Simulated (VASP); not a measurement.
The system is ZrTi2B3.

```
Zr Ti B
1.0
     3.86024    0.00000    0.00000
    -1.93012    3.34307    0.00000
     0.00000    0.00000    6.39922
Zr Ti B
1 2 3
Direct
  0.00000 0.00000 0.50000
  0.33333 0.66667 0.50000
  0.66667 0.33333 0.50000
  0.00000 0.00000 0.80745
  0.00000 0.00000 0.19255
  0.00000 0.00000 0.00000
```

The cell was generated, and may not be a known phase.

```yaml
Program: VASP 6.6.1
Task: relaxation of cell and atoms
Functional: PBE
Potentials_or_basis: VASP PAW PBE potentials, release 64 (Zr_sv, Ti_sv, B)
Cutoff: 500 eV
k_mesh: 5 × 5 × 3
Occupations: gaussian, width 0.2 eV
Spin: no spin polarisation
```

At the start: pressure 85.2 GPa; volume 13.76 Å³/atom.

Task: How do energy, volume and symmetry change on relaxing?

Result: Over 17 steps the energy falls by 2054.0 meV/atom and the volume is 25.13 Å³/atom (+82.6 %); space group P6/mmm (No. 191, to 0.1 Å) before and after.

Step by step:
```tsv
step	energy change (eV)	largest force (eV/Å)	pressure (GPa)	volume (Å³)
1	0.0000	15.4036	85.19	82.58
2	-3.4715	6.3773	1.27	202.74
3	-3.9653	6.5323	2.05	191.71
4	-4.3812	6.7330	2.76	182.42
5	-6.6600	9.5356	13.55	126.20
6	-6.6199	9.0155	32.36	102.91
7	-6.6829	9.9489	17.68	119.05
8	-9.8476	1.8978	-8.33	183.88
9	-10.3992	3.1419	-4.59	161.65
10	-10.4038	3.3214	-4.07	159.53
11	-12.1982	1.9564	-0.53	150.54
12	-12.2459	0.9902	0.91	148.79
13	-12.2480	1.1420	0.70	149.03
14	-12.3035	0.7843	0.47	150.26
15	-12.3131	0.2568	0.50	149.92
16	-12.3197	0.1640	-0.57	151.32
17	-12.3239	0.0098	-0.17	150.78
```

Final structure:
```cif
data_structure
_symmetry_space_group_name_H-M 'P 1'
_symmetry_Int_Tables_number 1
_cell_length_a 4.7702
_cell_length_b 4.7702
_cell_length_c 7.6511
_cell_angle_alpha 90.000
_cell_angle_beta 90.000
_cell_angle_gamma 120.000
_cell_volume 150.78
loop_
_atom_site_label
_atom_site_type_symbol
_atom_site_fract_x
_atom_site_fract_y
_atom_site_fract_z
_atom_site_occupancy
Zr1 Zr 0.00000 0.00000 0.50000 1
Ti1 Ti 0.33333 0.66667 0.50000 1
Ti2 Ti 0.66667 0.33333 0.50000 1
B1 B 0.00000 0.00000 0.79369 1
B2 B 0.00000 0.00000 0.20631 1
B3 B 0.00000 0.00000 0.00000 1
```

Caveat: the k points lie up to 0.30 Å⁻¹ apart in the final cell, too coarse for converged energies and pressures of a metal; the volume moved by over 15 % at a fixed basis, so the end points are rough; an odd number of electrons without spin polarisation forces a metal; a magnetic or distorted state may lie lower.

Timing: the PBE cell relaxation behind this (6 atoms in its input) took 11 min of wall time on one MPI rank of Intel Xeon 8481C. The command was `mpirun -np 1 vasp_std > vasp.out`. The host was shared, so the time is rough.
